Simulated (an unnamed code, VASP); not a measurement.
**GeN: VASP beside the unnamed code**

File INCAR:

```
SYSTEM = GeN
ALGO = Normal ; EDIFF = 1E-6
EDIFFG = -0.08 ; ENCUT = 600
GGA = PE ; IBRION = 2
ISIF = 3 ; ISMEAR = 0
LASPH = .TRUE. ; LCHARG = .FALSE.
LREAL = .FALSE. ; LWAVE = .FALSE.
NELM = 100 ; NSW = 36
PREC = Accurate ; SIGMA = 0.2
```

File KPOINTS:

```
k-points
0
G
  6 6 6
  0 0 0
```

The input POSCAR:

```
GeN
1.0
    3.1011636100      0.0000000000      0.0000000000
    0.0000000000      3.1011636100      0.0000000000
    0.0000000000      0.0000000000      3.1011636100
Ge N
1 1
Direct
    0.0000000000      0.0000000000      0.0000000000
    0.5000000000      0.5000000000      0.5000000000
```

Input for the unnamed code:

```yaml
crystal:
  lattice:
    - [3.10116361, 0.0, 0.0]
    - [0.0, 3.10116361, 0.0]
    - [0.0, 0.0, 3.10116361]
  atoms:
    - { symbol: Ge, position: [0.0, 0.0, 0.0] }
    - { symbol: "N", position: [0.5, 0.5, 0.5] }
basis:
  ecutwfc: 420
kpoints:
  mp_grid: { grid: [6, 6, 6] }
hamiltonian:
  xc: pbe
scf:
  occupations: { method: gaussian, width: 0.2 }
  lower_state_search: "off"
output:
  forces: true
  stress: true
  eigenvalues: true
relax:
  adjacent_minimum: "off"
  f_tol: 0.08
  max_steps: 16
  cell: { stress_tol: 0.8 }
```

Change from the starting cell: species swapped into the ScIr type (Pm-3m, No. 221).

Alike in both runs: task relaxation of cell and atoms; functional PBE; k mesh 6 × 6 × 6; occupations gaussian, width 0.2 eV; no spin polarisation.

```csv
,VASP,unnamed code
version,VASP 6.6.1,unnamed code
potentials or method,"VASP PAW PBE potentials, release 64 (Ge_d, N), cutoff 600 eV","scalar-relativistic, plane waves, PAW"
valence electrons in the cell,19,19
```

VASP gave:

| Property | Result |
| --- | --- |
| gap on the k mesh at the Fermi level, each at its own relaxed structure (eV) | none |
| relaxed volume (Å³/atom) | 11.16 |
| relaxed cell length with the largest relative difference (Å) | 2.815 |

Task: Estimate the unnamed code's values.

Result: gap on the k mesh at the Fermi level, each at its own relaxed structure (eV): none; relaxed volume (Å³/atom): 11.15; relaxed cell length with the largest relative difference (Å): 2.815.

A gap of «none» marks a metal or a gap that the smearing closes.

Noted on VASP's run: the volume moved by over 15 %; too few bands were computed for a metal, which touches its energy and stress.

Time and hardware:

- unnamed code: 4.8 s of wall time on 1 thread of an Intel Xeon Platinum 8259CL (Skylake/Cascade Lake), started by `dft run input.yaml --threads 1 --pin off --max-ram 2560MiB --backend cpu --events-out ev --progress --plain --runs-dir out`.

Each run was timed once on a shared host, so it is rough. The unnamed code's time covers its whole relaxation, of 7 steps. The unnamed code was a development build.
